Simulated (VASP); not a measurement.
Here is a VASP 6.6.1 calculation.

File INCAR:

```
ALGO     = Normal         # electronic algorithm
EDIFF    = 1E-6           # SCF threshold, eV
ENCUT    = 400            # plane-wave cutoff, eV
GGA_COMPAT= F            
ISIF     = 2              # what is computed and relaxed
ISMEAR   = 1              # smearing method
LASPH    = T              # aspherical terms in the spheres
LCHARG   = F              # write CHGCAR
LREAL    = F              # projectors in reciprocal space
LWAVE    = F              # write WAVECAR
NBANDS   = 116            # bands
NELM     = 120            # most SCF steps
PREC     = Accurate       # precision mode
SIGMA    = 0.1            # smearing width, eV
```

File KPOINTS:

```
k-points
0
Gamma
  3 3 3
```

Contents of POSCAR:

```
HfW14
1.0
    6.3684112200      0.0000000000      0.0000000000
    0.0000000000      6.3684112200      0.0000000000
    0.0000000000      0.0000000000      6.3684112200
W Hf
14 1
Direct
   -0.0008513200     -0.0024337100     -0.0019862900
   -0.0000640700     -0.0016500600      0.5019452800
    0.2477037600      0.2461274700      0.7541243000
   -0.0000731400      0.5015024400     -0.0012098900
    0.2476980100      0.7536918000      0.2465881300
   -0.0094131400      0.5043287300      0.5047745200
    0.2543735000      0.7417974600      0.7422610000
    0.5030918600     -0.0016637600     -0.0012093400
    0.7552901000      0.2461268700      0.2465885100
    0.5059130200     -0.0109956900      0.5047668100
    0.7433704900      0.2527869200      0.7422584000
    0.5059082000      0.5043224600     -0.0105491300
    0.7433727400      0.7417916600      0.2532262900
    0.7511758700      0.7495820200      0.7500076500
    0.2691204000      0.2675360300      0.2679715900
```

Potentials or basis: VASP PAW LDA potentials, release 64 (W_sv, Hf_pv).

Launch:

```sh
$ cat potpaw_LDA.64/W_sv/POTCAR potpaw_LDA.64/Hf_pv/POTCAR > POTCAR
$ mpirun -np 1 vasp_std > vasp.out
```

Task: Estimate the pressure.

Result: -13.4 GPa.

Task: Predict the band gap on the k mesh.

Result: Zero (bands 103 and 104 overlap by 1.05 eV).

Task: What does it give for the largest force?

Result: 0.144 eV/Å.

Forces in eV/Å, atoms in the order of the input:
```
W   -0.026 -0.026 -0.026
W    0.001  0.001  0.022
W   -0.082 -0.083  0.079
W    0.001  0.022  0.001
W   -0.082  0.078 -0.083
W   -0.010  0.011  0.011
W   -0.081  0.074  0.073
W    0.021  0.002  0.001
W    0.076 -0.083 -0.083
W    0.011 -0.011  0.012
W    0.075 -0.082  0.073
W    0.012  0.012 -0.011
W    0.074  0.074 -0.081
W    0.081  0.083  0.085
Hf  -0.071 -0.071 -0.071
```

Caveat: spin-orbit coupling is left out, which moves the levels of the heavy elements.

Timing: the LDA single point behind this (15 atoms in its input) took 6.9 min (wall time) on one MPI rank of Intel Xeon 8259CL. The host was shared with other jobs, which can slow a run.
